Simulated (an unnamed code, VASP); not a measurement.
# Two plane-wave programs on TlB

INCAR

```
PREC = Accurate
ENCUT = 600
EDIFF = 1E-6
ISMEAR = 0
SIGMA = 0.1
LREAL = F
LASPH = T
NELM = 80
ALGO = Normal
ISIF = 3
LWAVE = F
LCHARG = F
GGA = PE
IBRION = 2
NSW = 100
EDIFFG = -0.01
```

Contents of KPOINTS:

```
Automatic mesh
0
Gamma
  12 12 8
```

POSCAR

```
TlB
1.0
    3.8351281384      0.0000000000      0.0000000000
   -1.9175640691      3.3213183946      0.0000000000
    0.0000000000      0.0000000000      6.1418254583
Tl B
2 2
Direct
    0.3333333333      0.6666666667      0.0000000000
    0.6666666667      0.3333333333      0.5000000000
    0.3333333333      0.6666666667      0.3821000000
    0.6666666667      0.3333333333      0.8821000000
```

Input for the unnamed code:

```yaml
crystal:
  lattice:
    - [3.8351281384, 0.0, 0.0]
    - [-1.9175640691, 3.3213183946, 0.0]
    - [0.0, 0.0, 6.1418254583]
  atoms:
    - { symbol: Tl, position: [0.3333333333, 0.6666666667, 0.0] }
    - { symbol: Tl, position: [0.6666666667, 0.3333333333, 0.5] }
    - { symbol: B, position: [0.3333333333, 0.6666666667, 0.3821] }
    - { symbol: B, position: [0.6666666667, 0.3333333333, 0.8821] }
basis:
  ecutwfc: 420
kpoints:
  mp_grid: { grid: [12, 12, 8] }
hamiltonian:
  xc: pbe
scf:
  occupations: { method: gaussian, width: 0.1 }
output:
  forces: true
  stress: true
  eigenvalues: true
relax:
  adjacent_minimum: "off"
  f_tol: 0.01
  max_steps: 80
  cell: { stress_tol: 0.05 }
```

Alike in both runs: task relaxation of cell and atoms; functional PBE; k mesh 12 × 12 × 8; occupations gaussian, width 0.1 eV; no spin polarisation.

```csv
,VASP,unnamed code
version,VASP 6.6.1,unnamed code
potentials or method,"VASP PAW PBE potentials, release 64 (Tl_d, B)","scalar-relativistic, plane waves, PAW"
plane-wave cutoff (eV),600,420
valence electrons in the cell,32,32
```

VASP gave:

- gap on the k mesh at the Fermi level, each at its own relaxed structure (eV): none
- relaxed volume (Å³/atom): 20.21
- relaxed length of the cell vector where the two differ most in proportion (Å): 4.078

Task: Estimate the unnamed code's values.

Result: gap on the k mesh at the Fermi level, each at its own relaxed structure (eV): none; relaxed volume (Å³/atom): 20.22; relaxed length of the cell vector where the two differ most in proportion (Å): 4.079.

A gap of «none» marks a metal or a gap that the smearing closes.

Spin-orbit coupling is off throughout.

How long it took:

- unnamed code: 162 s of wall time on 1 thread of an Intel Xeon Platinum 8259CL (Skylake/Cascade Lake), started by `dft run input.yaml --threads 1 --pin off --max-ram 2560MiB --backend cpu --events-out ev --progress --plain --runs-dir out`.

Each time is that of a single run on a host shared with other jobs, which can slow it. The unnamed code's time covers its whole relaxation, of 8 steps. The unnamed code was a development build.
